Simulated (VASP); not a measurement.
K3Pd: single point with LDA

Crystal: K3Pd.

```
CELL_PARAMETERS angstrom
5.30534 0.00000 0.00000
0.00000 5.30534 0.00000
0.00000 0.00000 5.30534
ATOMIC_POSITIONS crystal
K 0.50000 0.50000 0.00000
K 0.50000 0.00000 0.50000
K 0.00000 0.50000 0.50000
Pd 0.00000 0.00000 0.00000
```

- Program: VASP 6.6.1
- Task: single point
- Functional: LDA
- Potentials or basis: VASP PAW LDA potentials, release 64 (K_sv, Pd)
- Cutoff: 500 eV
- k mesh: 4 × 4 × 4
- Occupations: fermi-dirac, width 0.1 eV
- Spin: no spin polarisation

```json
{
 "Pressure": "-1.2 GPa",
 "Band gap on the k mesh": "zero (an odd number of electrons rules out a gap without spin polarisation)"
}
```

Levels at points of the mesh, in eV from the Fermi level:
| k point | band 16 | band 17 | band 18 | band 19 | band 20 | band 21 |
| --- | --- | --- | --- | --- | --- | --- |
| (0.00, 0.00, 0.00) | -1.25 | -1.25 | -1.25 | 0.13 | 2.83 | 2.83 |
| (0.50, 0.00, 0.00) | -1.21 | -1.21 | -1.08 | -0.99 | 1.44 | 2.39 |
| (0.50, 0.50, 0.00) | -1.21 | -1.08 | -0.82 | 0.25 | 0.25 | 0.67 |
| (0.50, 0.50, 0.50) | -1.10 | -1.10 | -0.84 | 1.63 | 1.63 | 1.63 |

Run time: 43 s on 1 thread of Intel Xeon 8481C (shared host), peak memory 0.2 GiB.
